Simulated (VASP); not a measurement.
Wanted: the native input for a VASP 6.6.1 run.

```
Task                   : single point
Functional             : r2SCAN
Potentials or basis    : VASP PAW PBE potentials, release 64 (Si)
Cutoff                 : 520 eV
k mesh                 : 8 × 4 × 4
Occupations            : gaussian, width 0.05 eV
Spin                   : no spin polarisation
Dipole correction      : no
Further INCAR settings : ALGO = Normal; EDIFF = 1e-07; NBANDS = 26
```

Crystal: Si.

```
CELL_PARAMETERS angstrom
-3.83191 0.00000 0.00000
0.00000 0.00000 -6.34182
0.00000 -6.63706 0.00000
ATOMIC_POSITIONS crystal
Si 0.49348 0.93691 0.16667
Si 0.00652 0.93691 0.66667
Si 0.99348 0.43691 0.33333
Si 0.50652 0.43691 0.83333
Si 0.50652 0.56309 0.16667
Si 0.99348 0.56309 0.66667
Si 0.00652 0.06309 0.33333
Si 0.49348 0.06309 0.83333
```

This cell differs from its parent crystal: atoms displaced along a vibrational mode.

One way to write it, as run:

POSCAR

```
Si
1.0
   -3.8319083593      0.0000000000      0.0000000000
    0.0000000000      0.0000000000     -6.3418199252
    0.0000000000     -6.6370599682      0.0000000000
Si
8
Direct
    0.4934758356      0.9369091215      0.1666666667
    1.0065241644      0.9369091215      0.6666666667
   -0.0065241644      0.4369091215      0.3333333333
    0.5065241644      0.4369091215      0.8333333333
    0.5065241644      0.5630908785      0.1666666667
    0.9934758356      0.5630908785      0.6666666667
    0.0065241644      0.0630908785      0.3333333333
    0.4934758356      0.0630908785      0.8333333333
```

INCAR.step1

```
ALGO     = Normal         # electronic algorithm
EDIFF    = 1E-4           # SCF threshold, eV
ENCUT    = 520            # plane-wave cutoff, eV
GGA      = PE             # functional
ISMEAR   = 0              # smearing method
LASPH    = True           # aspherical terms in the spheres
LCHARG   = False          # write CHGCAR
LREAL    = False          # projectors in reciprocal space
LWAVE    = True           # write WAVECAR
NBANDS   = 26             # bands
NELM     = 100            # most SCF steps
PREC     = Accurate       # precision mode
SIGMA    = 0.05           # smearing width, eV
```

INCAR.step2

```
ALGO     = Normal         # electronic algorithm
EDIFF    = 1E-7           # SCF threshold, eV
ENCUT    = 520            # plane-wave cutoff, eV
ISIF     = 2              # what is computed and relaxed
ISMEAR   = 0              # smearing method
ISTART   = 1            
LASPH    = True           # aspherical terms in the spheres
LCHARG   = False          # write CHGCAR
LMIXTAU  = True         
LREAL    = False          # projectors in reciprocal space
LWAVE    = False          # write WAVECAR
METAGGA  = R2SCAN         # meta-GGA
NBANDS   = 26             # bands
NELM     = 100            # most SCF steps
PREC     = Accurate       # precision mode
SIGMA    = 0.05           # smearing width, eV
```

KPOINTS

```
k-points
0
Gamma
  8 4 4
```

Potentials or basis: VASP PAW PBE potentials, release 64 (Si).

Command:

```bash
$ cat potpaw_PBE.64/Si/POTCAR > POTCAR
$ cp INCAR.step1 INCAR
$ mpirun -np 1 vasp_std > vasp.out
$ cp INCAR.step2 INCAR
$ mpirun -np 1 vasp_std > vasp.out
```

Results of the run:

* Pressure: -0.1 GPa
* Largest force: 0.615 eV/Å
* Band gap on the k mesh: 0.60 eV

Caveat: the cell differs from its parent crystal (atoms displaced along a vibrational mode); the PAW data sets were made with another functional, which shifts forces and pressure a little.

Wall time 14 min on 1 thread of AMD EPYC 7R43 64-Core Processor (Zen 3), on a shared host, peak memory 0.3 GiB.
